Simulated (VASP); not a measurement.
Runs of VASP 6.6.1 on HfO2. The structure is that of space group Fm-3m (No. 225), or close to it. The cells are those of the table. 

```csv
level,potentials or basis,cell,gap on the mesh (eV),pressure (GPa)
BLYP,"VASP PAW PBE potentials, release 64 (Hf_pv, O)","a = 3.588 Å, angles 60.0°, 3 atoms",3.88,(d)
LDA,"VASP PAW LDA potentials, release 64 (Hf_pv, O)","a = 3.582 Å, angles 60.0°, 3 atoms",3.60,-13.4
LDA,"VASP PAW LDA potentials, release 64 (Hf_pv, O)","a = 3.536 Å, angles 60.0°, 3 atoms",(a),-3.4
LDA,"VASP PAW LDA potentials, release 64 (Hf_pv, O)","a = 3.488 Å, angles 60.0°, 3 atoms",3.81,8.9
LDA,"VASP PAW LDA potentials, release 64 (Hf_pv, O)","a = 3.559 Å, angles 60.0°, 3 atoms",3.65,-8.7
revPBE+D3(BJ),"VASP PAW PBE potentials, release 64 (Hf_pv, O)","a = 3.540 Å, angles 60.0°, 3 atoms",3.98,6.6
revPBE+D3(BJ),"VASP PAW PBE potentials, release 64 (Hf_pv, O)","a = 3.589 Å, angles 60.0°, 3 atoms",3.88,(b)
PBE,"VASP PAW PBE potentials, release 64 (Hf_pv, O)","a = 3.617 Å, angles 60.0°, 3 atoms",(c),-6.2
```

Alike in all rows: task single point; no spin polarisation; k mesh 8 × 8 × 8; cutoff (eV) 600; smearing gaussian 0.05 eV.

Question: Estimate the missing entries.

Answer: (a) 3.70; (b) -4.1; (c) 3.73; (d) 7.1.

Caveats: spin-orbit coupling is left out, which moves the levels of the heavy elements; the cell stands under tension (at least some runs); the cell stands under pressure (at least some runs); the PAW data sets were made with another functional, which shifts forces and pressure a little (at least some runs).

A k mesh can miss the band edges, and the runs leave out spin-orbit coupling on Hf.

Wall-clock times with 3 atoms in the input: LDA single point (4 runs), 19 to 51 s each; PBE single point, 30 s; BLYP single point, 50 s; revPBE+D3(BJ) single point (2 runs), 43 to 62 s each. They ran on one MPI rank of AMD EPYC (Zen 4) or Intel Xeon 8481C. Launch command: `mpirun -np 1 vasp_std > vasp.out`. This isn't a like-for-like benchmark. The hosts were shared, so the times are rough.
